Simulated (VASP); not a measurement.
Set up this calculation in VASP 6.6.1, as the native input.

| Quantity | Value |
| --- | --- |
| Task | single point |
| Functional | PBEsol |
| Potentials or basis | VASP PAW PBE potentials, release 64 (Zn, S) |
| Cutoff | 520 eV |
| k mesh | 4 × 6 × 1 |
| Occupations | fermi-dirac, width 0.05 eV |
| Spin | no spin polarisation |
| Dipole correction | no |
| Further INCAR settings | LREAL = Auto; ALGO = Normal; EDIFF = 1e-07; NBANDS = 166 |

The structure of ZnS lies in POSCAR:

```
ZnS
1.0
    0.0000000000      0.0000000000      6.2076430000
    3.7822470000      0.0000000000      0.0000000000
    0.0000000000     37.0204970000      0.0000000000
Zn S
16 16
Direct
    0.9878220000      0.0011200000      0.2022330000
    0.9933210000      0.5012560000      0.2928450000
    0.9956900000      0.0013850000      0.3817450000
    0.9958470000      0.5016460000      0.4703110000
    0.9959750000      0.0016910000      0.5587830000
    0.9965650000      0.5017130000      0.6470800000
    0.9974960000      0.0018710000      0.7347510000
    0.0514080000      0.5020390000      0.8102500000
    0.5513220000      0.5011690000      0.1896300000
    0.4974370000      0.0012720000      0.2651280000
    0.4965460000      0.5013280000      0.3527920000
    0.4959450000      0.0014930000      0.4410980000
    0.4958700000      0.5017640000      0.5295670000
    0.4957200000      0.0017870000      0.6181340000
    0.4934070000      0.5018020000      0.7070240000
    0.4879570000      0.0018550000      0.7976300000
    0.3702510000      0.0011470000      0.2052580000
    0.3688480000      0.5012720000      0.2938690000
    0.3700260000      0.0013250000      0.3821180000
    0.3700390000      0.5015480000      0.4705710000
    0.3701350000      0.0017560000      0.5590900000
    0.3704320000      0.5017570000      0.6477080000
    0.3716170000      0.0018040000      0.7367940000
    0.3879900000      0.5019000000      0.8285400000
    0.8878670000      0.5010980000      0.1713310000
    0.8715370000      0.0012540000      0.2630770000
    0.8704140000      0.5013630000      0.3521700000
    0.8701020000      0.0016140000      0.4407890000
    0.8700580000      0.5017220000      0.5293080000
    0.8700450000      0.0017180000      0.6177590000
    0.8689190000      0.5018460000      0.7060090000
    0.8703440000      0.0020060000      0.7946230000
```

The input as run:

INCAR

```
SYSTEM = ZnS
PREC = Accurate ; ENCUT = 520
EDIFF = 1E-7 ; ISMEAR = -1
SIGMA = 0.05 ; LREAL = Auto
LASPH = .True. ; NELM = 80
ALGO = Normal ; ISIF = 2
LWAVE = .False. ; LCHARG = .True.
GGA = PS ; LELF = .True.
LVHAR = .True. ; NBANDS = 166
LUSENCCL = .False.
```

KPOINTS

```
regular mesh
0
Gamma
  4 6 1
  0 0 0
```

Potentials or basis: VASP PAW PBE potentials, release 64 (Zn, S).

Run with:

```bash
$ cat potpaw_PBE.64/Zn/POTCAR potpaw_PBE.64/S/POTCAR > POTCAR
$ mpirun -np 1 vasp_std > vasp.out
```

Results of the run:

| Quantity | Value |
| --- | --- |
| Largest force | 0.031 eV/Å |
| Band gap on the k mesh | 2.18 eV |

Caveat: there is no dipole correction, which matters where the two faces differ; the PAW data sets were made with another functional, which shifts forces and pressure a little.

It took 5.9 min on 1 × NVIDIA H100 80GB with 1 thread of Intel Xeon 8481C, with other jobs on the host, peak memory 2.3 GiB.
